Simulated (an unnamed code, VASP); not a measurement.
**One calculation of WSe2, two programs**

```
W Se
1.0
     3.32785    0.00000    0.00000
    -1.66392    2.88200    0.00000
     0.00000    0.00000   30.72193
W Se
1 2
Direct
  0.00000 0.00000 0.29295
  0.33333 0.66667 0.34740
  0.66667 0.33333 0.23850
```

Alike in both runs: task single point; functional PBE; k mesh 12 × 12 × 1; occupations fermi-dirac, width 0.02 eV; no spin polarisation.

|  | VASP | unnamed code |
| --- | --- | --- |
| version | VASP 6.6.1 | unnamed code |
| potentials or method | VASP PAW PBE potentials, release 64 (W_sv, Se) | plane waves, PAW |
| plane-wave cutoff (eV) | 520 | 420 |
| valence electrons in the cell | 26 | 46 |

|  | VASP | unnamed code | unnamed code less VASP |
| --- | --- | --- | --- |
| rms of the force components (eV/Å) | 0.205 | 0.187 | -0.0182 |

Atom by atom the forces differ by 0.018 eV/Å (rms over components). VASP's potentials hold 26 valence electrons a cell and the unnamed code's 46, so a difference there can come from the potentials and not from the codes.

Neither program's run includes spin-orbit coupling.

How long it took:

|  | VASP | unnamed code |
| --- | --- | --- |
| wall time | not given | 4.7 s |
| run on | 1 core | 2 threads |
| processor | AMD EPYC 7R43 (Zen 3) | Arm Neoverse V2 |
| launch command | `mpirun -np 1 vasp_std > vasp.out` | `dft run input.yaml --threads 2 --pin off --max-ram 2764MiB --backend cpu --events-out ev --progress --plain --runs-dir out` |

Each run was timed once on a shared host, so it is rough. A time includes anything else that the run computed. The unnamed code was a development build.
